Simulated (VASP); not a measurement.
Input of a VASP 6.6.1 run:

INCAR

```
SYSTEM = AlN
PREC = Accurate
ENCUT = 520
EDIFF = 1E-6
ISMEAR = 0
SIGMA = 0.05
LREAL = .FALSE.
LASPH = .TRUE.
NELM = 120
ALGO = Normal
ISIF = 2
LWAVE = .FALSE.
LCHARG = .FALSE.
LDIPOL = .TRUE.
IDIPOL = 3
DIPOL = 0.5 0.5 0.377
GGA = PE
IVDW = 12
NBANDS = 16
GGA_COMPAT = .FALSE.
NELMDL = -8
```

The input KPOINTS:

```
Automatic mesh
0
G
  9 9 1
  0 0 0
```

The input POSCAR:

```
AlN
1.0
    3.1210849957      0.0000000000      0.0000000000
   -1.5605424979      2.7029388937      0.0000000000
    0.0000000000      0.0000000000     17.5000000000
Al N
2 2
Direct
    0.3333333333      0.6666666667      0.2571428571
    0.3333333333      1.0000000000      0.4971428571
    0.6666666667      0.3333333333      0.2571428571
    0.6666666667      0.6666666667      0.4971428571
```

Potentials or basis: VASP PAW PBE potentials, release 64 (Al, N).

Run with:

```console
$ cat potpaw_PBE.64/Al/POTCAR potpaw_PBE.64/N/POTCAR > POTCAR
$ mpirun -np 1 vasp_std > vasp.out
```

Q: Estimate the band gap on the k mesh.

A: 2.47 eV (least direct gap 3.24 eV).

Q: What does it give for the largest force?

A: 0.095 eV/Å.

Q: Predict the dispersion energy per atom.

A: -0.119 eV.

Forces on the atoms (eV/Å):
```
Al   0.012 -0.003  0.095
Al   0.003  0.012 -0.095
N    0.001 -0.019 -0.004
N   -0.016  0.010  0.004
```

Caveat: the cell differs from its parent crystal (layers slid over each other).

Timing: the PBE+D3(BJ) single point behind this (4 atoms in its input) took 2.9 min of wall time on one MPI rank of Intel Xeon (Emerald Rapids). The host was shared with other jobs.
